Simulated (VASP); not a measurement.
# C5N (F-43m) in VASP: notebook, part 3 of 3

VASP 6.6.1. Earlier steps stand in the parts before.

### Step 5. Single point, PBE

This run uses another cell than the first one, of 11.61 Å³/atom.

File INCAR:

```
SYSTEM = C5N
PREC = Accurate ; ENCUT = 600
EDIFF = 1E-6 ; ISMEAR = 0
SIGMA = 0.1 ; LREAL = .False.
LASPH = .True. ; NELM = 120
ALGO = Normal ; ISIF = 2
LWAVE = .False. ; LCHARG = .True.
GGA = PE ; LELF = .True.
LVHAR = .True. ; NBANDS = 22
GGA_COMPAT = .False.
```

File KPOINTS:

```
Automatic mesh
0
Gamma
  4 4 4
  0 0 0
```

File POSCAR:

```
C5N
1.0
    0.0000000000      3.2656949000      3.2656949000
    3.2656949000      0.0000000000      3.2656949000
    3.2656949000      3.2656949000      0.0000000000
C N
5 1
Direct
    0.2500000000      0.2500000000      0.2500000000
    0.1283094900      0.6238968400      0.6238968400
    0.6238968400      0.6238968400      0.6238968400
    0.6238968400      0.6238968400      0.1283094900
    0.6238968400      0.1283094900      0.6238968400
    0.0000000000      0.0000000000      0.0000000000
```

Potentials or basis: VASP PAW PBE potentials, release 64 (C, N).

The run is started by

```
> cat potpaw_PBE.64/C/POTCAR potpaw_PBE.64/N/POTCAR > POTCAR
> mpirun -np 1 vasp_std > vasp.out
```

OUTCAR:

```text
SYSTEM = C5N
   PREC = Accurate
   ENCUT = 600
   EDIFF = 1E-6
   ISMEAR = 0
   LREAL = .False.
   LASPH = .True.
   NELM = 120
   ISIF = 2
   GGA = PE

 ion  position               nearest neighbor table
   1  0.250  0.250  0.250-
   2  0.128  0.624  0.624-
   3  0.624  0.624  0.624-
   4  0.624  0.624  0.128-
   5  0.624  0.128  0.624-
   6  0.000  0.000  0.000-

  LATTYP: Found a face centered cubic cell.
 ALAT       =     6.5313898000

  Lattice vectors:

 A1 = (   0.0000000000,   3.2656949000,   3.2656949000)
 A2 = (   3.2656949000,   0.0000000000,   3.2656949000)
 A3 = (   3.2656949000,   3.2656949000,   0.0000000000)

Analysis of symmetry for initial positions (statically):
=====================================================================
 Subroutine PRICEL returns:
 Original cell was already a primitive cell.

 Routine SETGRP: Setting up the symmetry group for a
 face centered cubic supercell.

 Subroutine GETGRP returns: Found 24 space group operations
 (whereof 24 operations were pure point group operations)
 out of a pool of 48 trial point group operations.

The static configuration has the point symmetry T_d .

Analysis of symmetry for dynamics (positions and initial velocities):
=====================================================================
 Subroutine PRICEL returns:
 Original cell was already a primitive cell.

 Routine SETGRP: Setting up the symmetry group for a
 face centered cubic supercell.

 Subroutine GETGRP returns: Found 24 space group operations
 (whereof 24 operations were pure point group operations)
 out of a pool of 48 trial point group operations.

The dynamic configuration has the point symmetry T_d .

 Subroutine INISYM returns: Found 24 space group operations
 (whereof 24 operations are pure point group operations),
 and found     1 'primitive' translations

----------------------------------------------------------------------------------------

                                     Primitive cell

  volume of cell :      69.6557

  direct lattice vectors                    reciprocal lattice vectors
     0.000000000  3.265694900  3.265694900    -0.153106771  0.153106771  0.153106771
     3.265694900  0.000000000  3.265694900     0.153106771 -0.153106771  0.153106771
     3.265694900  3.265694900  0.000000000     0.153106771  0.153106771 -0.153106771

  length of vectors
     4.618390018  4.618390018  4.618390018     0.265188706  0.265188706  0.265188706

  position of ions in fractional coordinates (direct lattice)
     0.250000000  0.250000000  0.250000000
     0.128309490  0.623896840  0.623896840
     0.623896840  0.623896840  0.623896840
     0.623896840  0.623896840  0.128309490
     0.623896840  0.128309490  0.623896840
     0.000000000  0.000000000  0.000000000

  ion indices of the primitive-cell ions
   primitive index   ion index
                 1           1
                 2           2
                 3           3
                 4           4
[... 20 lines left out ...]

  Shift w.r.t. Gamma in fractional coordinates (k-lattice)
     0.000000000  0.000000000  0.000000000

 Subroutine IBZKPT returns following result:
 ===========================================

 Found      8 irreducible k-points:

 Following reciprocal coordinates:
            Coordinates               Weight
  0.000000  0.000000  0.000000      1.000000
  0.250000  0.000000  0.000000      8.000000
  0.500000  0.000000  0.000000      4.000000
  0.250000  0.250000  0.000000      6.000000
  0.500000  0.250000  0.000000     24.000000
 -0.250000  0.250000  0.000000     12.000000
  0.500000  0.500000  0.000000      3.000000
 -0.250000  0.500000  0.250000      6.000000
   k-points           NKPTS =      8   k-points in BZ     NKDIM =      8   number of bands    NBANDS=     22
   number of dos      NEDOS =    301   number of ions     NIONS =      6
   total plane-waves  NPLWV =  64000
   dimension x,y,z NGX =    40 NGY =   40 NGZ =   40
   dimension x,y,z NGXF=    80 NGYF=   80 NGZF=   80
   ions per type =               5   1
   NGX,Y,Z   is equivalent  to a cutoff of  14.40, 14.40, 14.40 a.u.
   NGXF,Y,Z  is equivalent  to a cutoff of  28.80, 28.80, 28.80 a.u.
 SYSTEM =  C5N
   PREC   = accura    normal or accurate (medium, high low for compatibility)
   ISTART =      0    job   : 0-new  1-cont  2-samecut
   ICHARG =      2    charge: 1-file 2-atom 10-const
   ISPIN  =      1    spin polarized calculation?
   LNONCOLLINEAR =      F non collinear calculations
   LSORBIT =      F    spin-orbit coupling
   LASPH  =      T    aspherical Exc in radial PAW
   ENCUT  =  600.0 eV  44.10 Ry    6.64 a.u.   9.22  9.22  9.22*2*pi/ulx,y,z
   NELM   =    120;   NELMIN=  2; NELMDL= -5     # of ELM steps
   EDIFF  = 0.1E-05   stopping-criterion for ELM
   LREAL  =      F    real-space projection
   EDIFFG = 0.1E-04   stopping-criterion for IOM
   NSW    =      0    number of steps for IOM
   IBRION =     -1    ionic relax: 0-MD 1-quasi-New 2-CG
   NFREE  =      0    steps in history (QN), initial steepest desc. (CG)
   ISIF   =      2    stress and relaxation
   ISYM   =      2    0-nonsym 1-usesym 2-fastsym
   POTIM  = 0.5000    time-step for ionic-motion
   TEBEG  =    0.0;   TEEND  =   0.0 temperature during run
   PSTRESS=    0.0 pullay stress
   NELECT =      25.0000    total number of electrons
   NUPDOWN=      -1.0000    fix difference up-down
   EMIN   =  10.00;   EMAX   =-10.00  energy-range for DOS
   EFERMI =   0.00;   METHOD = LEGACY
   ISMEAR =     0;   SIGMA  =   0.10  broadening in eV -4-tet -1-fermi 0-gaus
   EFERMI_NEDOS =   21; number of points for ismear=-14 and -15
   IALGO  =     38    algorithm
   IMIX   =      4    mixing-type and parameters
     AMIX     =   0.40;   BMIX     =  1.00
     AMIX_MAG =   1.60;   BMIX_MAG =  1.00
  volume/ion in A,a.u.               =      11.61        78.34
  Fermi-wavevector in a.u.,A,eV,Ry     =   1.163418  2.198542 18.416059  1.353542
  Thomas-Fermi vector in A             =   2.299968
   LORBIT       =      0    0 simple, 1 ext, 2 COOP (PROOUT), +10 PAW based schemes
   GGA     = PE    functional components
   LHFCALC =     F    Hartree Fock is set to
   AEXX    =    0.0000 exact exchange contribution
   IVDW    =     0    specifies the selected vdW correction
   LEPSILON=     F    determine dielectric tensor
   LRPA    =     F    only Hartree local field effects (RPA)
 non-spin polarized calculation
 Gauss-broadening in eV      SIGMA  =   0.10
  energy-cutoff  :      600.00
  volume of cell :       69.66
 maximum number of plane-waves:      2346
 NGX is ok and might be reduce to    40

 number of electron      25.0000000 magnetization

 Free energy of the ion-electron system (eV)
  ---------------------------------------------------
  ext. energy  EPLUGINS =         0.00000000
  ---------------------------------------------------
  free energy    TOTEN  =       -23.96391508 eV

  energy without entropy =      -23.92556183  energy(sigma->0) =      -23.94473846

 E-fermi :   2.0575     XC(G=0): -10.4770

 val. band max:        2.0400196661   @ k =  -0.2500   0.5000   0.2500
 cond. band min:       2.0860570063   @ k =   0.5000   0.2500   0.0000
 fundamental gap:      0.0460373402
 Fermi energy:         2.0575403030

 k-point     1 :       0.0000    0.0000    0.0000
  band No.  band energies     occupation
      1     -12.2500      2.00000
      2      -8.8950      2.00000
      3      -5.5830      2.00000
      4      -4.6172      2.00000
      5      -4.6172      2.00000
      6      -4.6172      2.00000
[... 189 lines left out ...]
     21       5.4811      0.00000
     22       5.5038      0.00000

------------------------ aborting loop because EDIFF is reached ----------------------------------------

  FORCE on cell =-STRESS in cart. coord.  units (eV):
  Direction    XX          YY          ZZ          XY          YZ          ZX
  --------------------------------------------------------------------------------------
  -------------------------------------------------------------------------------------
  Total      -12.3635952    -12.3635952    -12.3635952      0.0000000      0.0000000     -0.0000000
  in kB     -284.3796669   -284.3796669   -284.3796669      0.0000000      0.0000000     -0.0000000
  external PRESSURE =    -284.3796669 kB  Pullay stress =       0.0000000 kB

 VOLUME and BASIS-vectors are now :
 -----------------------------------------------------------------------------
  energy-cutoff  :      600.00
  volume of cell :       69.66
      direct lattice vectors                 reciprocal lattice vectors
     0.000000000  3.265694900  3.265694900    -0.153106771  0.153106771  0.153106771
     3.265694900  0.000000000  3.265694900     0.153106771 -0.153106771  0.153106771
     3.265694900  3.265694900  0.000000000     0.153106771  0.153106771 -0.153106771

 POSITION                                       TOTAL-FORCE (eV/Angst)
 -----------------------------------------------------------------------------------
      1.63285      1.63285      1.63285         0.000000      0.000000      0.000000
      4.07491      2.45648      2.45648        -0.249345      0.249345      0.249345
      4.07491      4.07491      4.07491        -0.249345     -0.249345     -0.249345
      2.45648      2.45648      4.07491         0.249345      0.249345     -0.249345
      2.45648      4.07491      2.45648         0.249345     -0.249345      0.249345
      0.00000      0.00000      0.00000         0.000000      0.000000      0.000000
 -----------------------------------------------------------------------------------
    total drift:                               -0.000017     -0.000017     -0.000017

  FREE ENERGIE OF THE ION-ELECTRON SYSTEM (eV)
  ---------------------------------------------------
  free  energy   TOTEN  =       -23.9639150782 eV

  energy  without entropy=      -23.9255618342  energy(sigma->0) =      -23.94473846
```

Run time: 23 s. Hardware: 1 thread of Intel Xeon 8481C, shared host; peak memory 0.22 GiB.

Results:

```yaml
Free_energy: -23.9639 eV
Pressure: -28.4 GPa
Largest_force: 0.432 eV/Å
Band_gap_on_the_k_mesh: zero (an odd number of electrons rules out a gap without spin polarisation)
```

Forces in eV/Å, atoms in the order of the input:
```
C    0.000  0.000  0.000
C   -0.249  0.249  0.249
C   -0.249 -0.249 -0.249
C    0.249  0.249 -0.249
C    0.249 -0.249  0.249
N    0.000  0.000  0.000
```

Caveat: the k points lie up to 0.42 Å⁻¹ apart, too coarse for converged energies and pressures of a metal; an odd number of electrons without spin polarisation forces a metal; a magnetic or distorted state may lie lower.

### Step 6. Summary

```csv
task,spin,cell,k mesh,gap on the mesh (eV),pressure (GPa),largest force (eV/Å)
single point,"collinear, ferromagnetic start","a = 4.133 Å, angles 60.0°, 6 atoms, atomic positions A",4 × 4 × 4,none,0.2,0.09
single point,off,"a = 4.121 Å, angles 60.0°, 6 atoms, atomic positions B",6 × 6 × 6,none,0.3,0.14
relaxation of cell and atoms,off,"relaxed from a = 4.133 Å, angles 60.0°, 6 atoms, atomic positions A",6 × 6 × 6,none,-0.3,-
single point,off,"a = 4.618 Å, angles 60.0°, 6 atoms, atomic positions C",4 × 4 × 4,none,-28.4,0.43
```

Alike in all rows: level PBE; potentials or basis VASP PAW PBE potentials, release 64 (C, N); cutoff (eV) 600; smearing gaussian 0.1 eV.

Caveats: some runs use coarse meshes; an odd number of electrons without spin polarisation forces a metal (at least some runs); a magnetic or distorted state may lie lower (at least some runs).

Absolute energies hang on the potentials; compare differences alone.

The gap in the log of VASP goes by the Fermi energy; the results here count the filled bands.